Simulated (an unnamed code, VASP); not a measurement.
One calculation of NaI, two programs

```
CELL_PARAMETERS angstrom
0.00000 3.25809 3.25809
3.25809 0.00000 3.25809
3.25809 3.25809 0.00000
ATOMIC_POSITIONS crystal
Na 0.00000 0.00000 0.00000
I 0.50000 0.50000 0.50000
```

Alike in both runs: task single point; functional PBE; k mesh 6 × 6 × 6; occupations gaussian, width 0.02 eV; no spin polarisation.

```csv
,VASP,unnamed code
version,VASP 6.6.1,unnamed code
potentials or method,"VASP PAW PBE potentials, release 64 (Na_pv, I), cutoff 500 eV","scalar-relativistic, plane waves, PAW"
valence electrons in the cell,14,26
```

|  | VASP | unnamed code | unnamed code less VASP |
| --- | --- | --- | --- |
| gap on the k mesh at the Fermi level (eV) | 3.59 | 3.59 | +0.004 |
| least direct gap on the mesh (eV) | 3.59 | 3.59 | +0.004 |
| pressure (GPa) | 0.1 | 0.1 | -0.01 |

VASP's potentials hold 14 valence electrons a cell and the unnamed code's 26, so a difference there can come from the potentials and not from the codes.

Neither program's run includes spin-orbit coupling.
